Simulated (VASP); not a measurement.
Set up this calculation in VASP 6.6.1, as the native input.

| Item | Value |
| --- | --- |
| Task | single point |
| Functional | PBE |
| Potentials or basis | VASP PAW PBE potentials, release 64 (Zn, Ge_d, N_h) |
| Cutoff | 1330 eV |
| k mesh | 6 × 6 × 6 |
| Occupations | gaussian, width 0.1 eV |
| Spin | no spin polarisation |
| Dipole correction | no |
| Further INCAR settings | ALGO = Normal; EDIFF = 1e-06; NBANDS = 52 |

The structure of ZnGeN3 lies in POSCAR:

```
ZnGeN3
1.0
   -2.3483763300      2.3483763300      4.4963081603
    2.3483763300     -2.3483763300      4.4963081603
    2.3483763300      2.3483763300     -4.4963081603
Zn Ge N
2 2 6
Direct
    0.7500000000      0.2500000000      0.5000000000
    0.2500000000      0.7500000000      0.5000000000
    0.5000000000      0.5000000000      0.0000000000
    0.0000000000      0.0000000000      0.0000000000
    0.3971433422      0.8971433422      0.2942866844
    0.8971433422      0.6028566578      0.5000000000
    0.7500000000      0.7500000000      0.0000000000
    0.6028566578      0.1028566578      0.7057133156
    0.1028566578      0.3971433422      0.5000000000
    0.2500000000      0.2500000000      0.0000000000
```

These files were run (other wordings do the same):

INCAR

```
SYSTEM = ZnGeN3
  ALGO = Normal
  EDIFF = 1E-6
  ENCUT = 1330
  GGA = PE
  GGA_COMPAT = .False.
  ISIF = 2
  ISMEAR = 0
  LASPH = .True.
  LCHARG = .False.
  LREAL = .False.
  LWAVE = .False.
  NBANDS = 52
  NELM = 120
  PREC = Accurate
  SIGMA = 0.1
```

KPOINTS

```
k-points
0
Gamma
  6 6 6
  0 0 0
```

Potentials or basis: VASP PAW PBE potentials, release 64 (Zn, Ge_d, N_h).

Run with:

```console
$ cat potpaw_PBE.64/Zn/POTCAR potpaw_PBE.64/Ge_d/POTCAR potpaw_PBE.64/N_h/POTCAR > POTCAR
$ mpirun -np 1 vasp_std > vasp.out
```

Results of the run:

```json
{"Pressure": "0.1 GPa", "Largest force": "0.026 eV/Å", "Band gap on the k mesh": "zero (bands 41 and 42 overlap by 0.50 eV)"}
```

Run time: 18 min on 1 thread of Intel(R) Xeon(R) Platinum 8375C CPU @ 2.90GHz (Ice Lake), with other jobs on the host, peak memory 0.99 GiB.
